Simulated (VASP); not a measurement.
# SiMo3 (Pm-3m) in VASP: a series of runs, part 2 of 2

VASP 6.6.1. The steps go on from the part before.

### Step 3. Single point, PBE

INCAR reads:

```
SYSTEM = SiMo3
PREC = Accurate ; ENCUT = 500
EDIFF = 1E-6 ; ISMEAR = 0
SIGMA = 0.2 ; LREAL = .False.
LASPH = .True. ; NELM = 120
ALGO = Normal ; ISIF = 2
LWAVE = .False. ; LCHARG = .True.
GGA = PE ; LELF = .True.
LVHAR = .True. ; NBANDS = 31
GGA_COMPAT = .False.
```

KPOINTS reads:

```
Automatic mesh
0
Gamma
  5 5 5
  0 0 0
```

POSCAR reads:

```
SiMo3
1.0
    3.9161801374      0.0000000000      0.0000000000
    0.0000000000      3.9161801374      0.0000000000
    0.0000000000      0.0000000000      3.9161801374
Si Mo
1 3
Direct
    0.0000000000      0.0000000000      0.0000000000
    0.0000000000      0.5000000000      0.5000000000
    0.5000000000      0.0000000000      0.5000000000
    0.5000000000      0.5000000000      0.0000000000
```

Potentials or basis: VASP PAW PBE potentials, release 64 (Si, Mo_sv).

Run with:

```bash
> cat potpaw_PBE.64/Si/POTCAR potpaw_PBE.64/Mo_sv/POTCAR > POTCAR
> mpirun -np 1 vasp_std > vasp.out
```

OUTCAR:

```text
SYSTEM = SiMo3
   PREC = Accurate
   ENCUT = 500
   EDIFF = 1E-6
   ISMEAR = 0
   LREAL = .False.
   LASPH = .True.
   NELM = 120
   ISIF = 2
   GGA = PE

 ion  position               nearest neighbor table
   1  0.000  0.000  0.000-   2 2.77   3 2.77   4 2.77   2 2.77   3 2.77   2 2.77   4 2.77   2 2.77
                             3 2.77   4 2.77   3 2.77   4 2.77
   2  0.000  0.500  0.500-   1 2.77   3 2.77   4 2.77   1 2.77   4 2.77   1 2.77   3 2.77   1 2.77
                             3 2.77   4 2.77   4 2.77   3 2.77
   3  0.500  0.000  0.500-   1 2.77   2 2.77   4 2.77   1 2.77   4 2.77   2 2.77   4 2.77   4 2.77
                             1 2.77   2 2.77   1 2.77   2 2.77
   4  0.500  0.500  0.000-   1 2.77   2 2.77   3 2.77   2 2.77   3 2.77   1 2.77   3 2.77   3 2.77
                             1 2.77   2 2.77   2 2.77   1 2.77

  LATTYP: Found a simple cubic cell.
 ALAT       =     3.9161801374

  Lattice vectors:

 A1 = (   3.9161801374,   0.0000000000,   0.0000000000)
 A2 = (   0.0000000000,   3.9161801374,   0.0000000000)
 A3 = (   0.0000000000,   0.0000000000,   3.9161801374)

Analysis of symmetry for initial positions (statically):
=====================================================================
 Subroutine PRICEL returns:
 Original cell was already a primitive cell.

 Routine SETGRP: Setting up the symmetry group for a
 simple cubic supercell.

 Subroutine GETGRP returns: Found 48 space group operations
 (whereof 48 operations were pure point group operations)
 out of a pool of 48 trial point group operations.

The static configuration has the point symmetry O_h .

Analysis of symmetry for dynamics (positions and initial velocities):
=====================================================================
 Subroutine PRICEL returns:
 Original cell was already a primitive cell.

 Routine SETGRP: Setting up the symmetry group for a
 simple cubic supercell.

 Subroutine GETGRP returns: Found 48 space group operations
 (whereof 48 operations were pure point group operations)
 out of a pool of 48 trial point group operations.

The dynamic configuration has the point symmetry O_h .

 Subroutine INISYM returns: Found 48 space group operations
 (whereof 48 operations are pure point group operations),
 and found     1 'primitive' translations

----------------------------------------------------------------------------------------

                                     Primitive cell

  volume of cell :      60.0604

  direct lattice vectors                    reciprocal lattice vectors
     3.916180137  0.000000000  0.000000000     0.255350869  0.000000000  0.000000000
     0.000000000  3.916180137  0.000000000     0.000000000  0.255350869  0.000000000
     0.000000000  0.000000000  3.916180137     0.000000000  0.000000000  0.255350869

  length of vectors
     3.916180137  3.916180137  3.916180137     0.255350869  0.255350869  0.255350869

  position of ions in fractional coordinates (direct lattice)
     0.000000000  0.000000000  0.000000000
     0.000000000  0.500000000  0.500000000
     0.500000000  0.000000000  0.500000000
     0.500000000  0.500000000  0.000000000

  ion indices of the primitive-cell ions
   primitive index   ion index
                 1           1
                 2           2
                 3           3
                 4           4

[... 32 lines left out ...]
  0.400000  0.200000  0.000000     24.000000
  0.400000  0.400000  0.000000     12.000000
  0.200000  0.200000  0.200000      8.000000
  0.400000  0.200000  0.200000     24.000000
  0.400000  0.400000  0.200000     24.000000
  0.400000  0.400000  0.400000      8.000000
   k-points           NKPTS =     10   k-points in BZ     NKDIM =     10   number of bands    NBANDS=     31
   number of dos      NEDOS =    301   number of ions     NIONS =      4
   total plane-waves  NPLWV =  27000
   dimension x,y,z NGX =    30 NGY =   30 NGZ =   30
   dimension x,y,z NGXF=    60 NGYF=   60 NGZF=   60
   ions per type =               1   3
   NGX,Y,Z   is equivalent  to a cutoff of  12.74, 12.74, 12.74 a.u.
   NGXF,Y,Z  is equivalent  to a cutoff of  25.47, 25.47, 25.47 a.u.
 SYSTEM =  SiMo3
   PREC   = accura    normal or accurate (medium, high low for compatibility)
   ISTART =      0    job   : 0-new  1-cont  2-samecut
   ICHARG =      2    charge: 1-file 2-atom 10-const
   ISPIN  =      1    spin polarized calculation?
   LNONCOLLINEAR =      F non collinear calculations
   LSORBIT =      F    spin-orbit coupling
   LASPH  =      T    aspherical Exc in radial PAW
   ENCUT  =  500.0 eV  36.75 Ry    6.06 a.u.   7.14  7.14  7.14*2*pi/ulx,y,z
   NELM   =    120;   NELMIN=  2; NELMDL= -5     # of ELM steps
   EDIFF  = 0.1E-05   stopping-criterion for ELM
   LREAL  =      F    real-space projection
   EDIFFG = 0.1E-04   stopping-criterion for IOM
   NSW    =      0    number of steps for IOM
   IBRION =     -1    ionic relax: 0-MD 1-quasi-New 2-CG
   NFREE  =      0    steps in history (QN), initial steepest desc. (CG)
   ISIF   =      2    stress and relaxation
   ISYM   =      2    0-nonsym 1-usesym 2-fastsym
   POTIM  = 0.5000    time-step for ionic-motion
   TEBEG  =    0.0;   TEEND  =   0.0 temperature during run
   PSTRESS=    0.0 pullay stress
   NELECT =      46.0000    total number of electrons
   NUPDOWN=      -1.0000    fix difference up-down
   EMIN   =  10.00;   EMAX   =-10.00  energy-range for DOS
   EFERMI =   0.00;   METHOD = LEGACY
   ISMEAR =     0;   SIGMA  =   0.20  broadening in eV -4-tet -1-fermi 0-gaus
   EFERMI_NEDOS =   21; number of points for ismear=-14 and -15
   IALGO  =     38    algorithm
   IMIX   =      4    mixing-type and parameters
     AMIX     =   0.40;   BMIX     =  1.00
     AMIX_MAG =   1.60;   BMIX_MAG =  1.00
  volume/ion in A,a.u.               =      15.02       101.33
  Fermi-wavevector in a.u.,A,eV,Ry     =   1.497838  2.830503 30.524916  2.243518
  Thomas-Fermi vector in A             =   2.609674
   LORBIT       =      0    0 simple, 1 ext, 2 COOP (PROOUT), +10 PAW based schemes
   GGA     = PE    functional components
   LHFCALC =     F    Hartree Fock is set to
   AEXX    =    0.0000 exact exchange contribution
   IVDW    =     0    specifies the selected vdW correction
   LEPSILON=     F    determine dielectric tensor
   LRPA    =     F    only Hartree local field effects (RPA)
 non-spin polarized calculation
 Gauss-broadening in eV      SIGMA  =   0.20
  energy-cutoff  :      500.00
  volume of cell :       60.06
 maximum number of plane-waves:      1536
 NGX is ok and might be reduce to    30
   NGX = 15   NGY = 15   NGZ = 15

 number of electron      45.9999995 magnetization

 Free energy of the ion-electron system (eV)
  ---------------------------------------------------
  ext. energy  EPLUGINS =         0.00000000
  ---------------------------------------------------
  free energy    TOTEN  =       -38.17290173 eV

  energy without entropy =      -38.12089478  energy(sigma->0) =      -38.14689825

 E-fermi :  12.4680     XC(G=0): -12.9655

 val. band max:       12.3696024945   @ k =   0.4000   0.4000   0.0000
 cond. band min:      12.5026714987   @ k =   0.4000   0.2000   0.2000
 fundamental gap:      0.1330690043
 Fermi energy:        12.4680335572

 k-point     1 :       0.0000    0.0000    0.0000
  band No.  band energies     occupation
      1     -48.7830      2.00000
      2     -48.4936      2.00000
      3     -48.4936      2.00000
      4     -23.2812      2.00000
      5     -23.2812      2.00000
      6     -23.2812      2.00000
[... 329 lines left out ...]
     30      15.9219      0.00000
     31      15.9219      0.00000

------------------------ aborting loop because EDIFF is reached ----------------------------------------

  FORCE on cell =-STRESS in cart. coord.  units (eV):
  Direction    XX          YY          ZZ          XY          YZ          ZX
  --------------------------------------------------------------------------------------
  -------------------------------------------------------------------------------------
  Total        0.0920877      0.0920877      0.0920877     -0.0000000      0.0000000      0.0000000
  in kB        2.4565423      2.4565423      2.4565423     -0.0000000      0.0000000      0.0000000
  external PRESSURE =       2.4565423 kB  Pullay stress =       0.0000000 kB

 VOLUME and BASIS-vectors are now :
 -----------------------------------------------------------------------------
  energy-cutoff  :      500.00
  volume of cell :       60.06
      direct lattice vectors                 reciprocal lattice vectors
     3.916180137  0.000000000  0.000000000     0.255350869  0.000000000  0.000000000
     0.000000000  3.916180137  0.000000000     0.000000000  0.255350869  0.000000000
     0.000000000  0.000000000  3.916180137     0.000000000  0.000000000  0.255350869

 POSITION                                       TOTAL-FORCE (eV/Angst)
 -----------------------------------------------------------------------------------
      0.00000      0.00000      0.00000         0.000000      0.000000      0.000000
      0.00000      1.95809      1.95809         0.000000      0.000000      0.000000
      1.95809      0.00000      1.95809         0.000000      0.000000      0.000000
      1.95809      1.95809      0.00000         0.000000      0.000000      0.000000
 -----------------------------------------------------------------------------------
    total drift:                                0.000000      0.000000     -0.000000

  FREE ENERGIE OF THE ION-ELECTRON SYSTEM (eV)
  ---------------------------------------------------
  free  energy   TOTEN  =       -38.1729017268 eV

  energy  without entropy=      -38.1208947786  energy(sigma->0) =      -38.14689825
```

Wall time 23 s (1 thread of Intel Xeon Platinum 8259CL at 2.50GHz (Skylake/Cascade Lake), shared host); peak memory 0.16 GiB.

Results:

| Property | Result |
| --- | --- |
| Free energy | -38.1729 eV |
| Pressure | 0.2 GPa |
| Band gap on the k mesh | zero (bands 23 and 24 overlap by 0.82 eV) |

Levels at points of the mesh, in eV from the Fermi level:
| k point | band 20 | band 21 | band 22 | band 23 | band 24 | band 25 | band 26 | band 27 |
| --- | --- | --- | --- | --- | --- | --- | --- | --- |
| (0.00, 0.00, 0.00) | -0.88 | -0.88 | -0.88 | 0.08 | 0.08 | 0.08 | 2.35 | 2.35 |
